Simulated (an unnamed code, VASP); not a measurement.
# WC: VASP beside the unnamed code

The input INCAR:

```
ALGO = Normal
EDIFF = 1E-6
ENCUT = 520
GGA = PS
ISIF = 2
ISMEAR = 0
LASPH = T
LCHARG = F
LREAL = F
LWAVE = F
NBANDS = 16
NELM = 60
PREC = Accurate
SIGMA = 0.15
```

KPOINTS

```
k-points
0
Gamma
  24 24 24
```

POSCAR

```
WC
1.0
    0.0000000000      2.1726853742      2.0640511055
    2.1726853742      0.0000000000      2.0640511055
    2.1726853742      2.1726853742      0.0000000000
W C
1 1
Direct
    0.0000000000      0.0000000000      0.0000000000
    0.5000000000      0.5000000000      0.5000000000
```

Input for the unnamed code:

```yaml
crystal:
  lattice:
    - [0.0, 2.1726853742, 2.0640511055]
    - [2.1726853742, 0.0, 2.0640511055]
    - [2.1726853742, 2.1726853742, 0.0]
  atoms:
    - { symbol: W, position: [0.0, 0.0, 0.0] }
    - { symbol: C, position: [0.5, 0.5, 0.5] }
basis:
  ecutwfc: 420
kpoints:
  mp_grid: { grid: [24, 24, 24] }
hamiltonian:
  xc: pbesol
scf:
  occupations: { method: gaussian, width: 0.15 }
output:
  forces: true
  stress: true
  eigenvalues: true
```

Change from the starting cell: strain +0.000 along x and y, -0.050 along z, atoms carried along.

Alike in both runs: task single point; functional PBEsol; k mesh 24 × 24 × 24; occupations gaussian, width 0.15 eV; no spin polarisation.

```csv
,VASP,unnamed code
version,VASP 6.6.1,unnamed code
potentials or method,"VASP PAW PBE potentials, release 64 (W_sv, C)","scalar-relativistic, plane waves, PAW"
plane-wave cutoff (eV),520,420
valence electrons in the cell,18,18
```

```tsv
	VASP	unnamed code	unnamed code less VASP
gap on the k mesh at the Fermi level (eV)	none	none	-
pressure (GPa)	26.3	24.8	-1.43
traceless stress, the component that is largest in VASP (GPa)	29.88	29.69	-0.191
```

VASP's potentials were made for PBE, not for PBEsol. A gap of «none» marks a metal or a gap that the smearing closes.

Neither program's run includes spin-orbit coupling.

How long it took:

|  | VASP | unnamed code |
| --- | --- | --- |
| wall time | not given | 8.5 s |
| run on | 1 core | 2 threads |
| processor | AMD EPYC 9R45 (Zen 5) | Arm Neoverse V2 |
| launch command | `mpirun -np 1 vasp_std > vasp.out` | `dft run input.yaml --threads 2 --pin off --max-ram 5120MiB --backend cpu --events-out ev --progress --plain --runs-dir out` |

Each time is that of a single run on a shared host, so it is rough. A time includes anything else that the run computed. The unnamed code was a development build. These times show the scale of the cost.
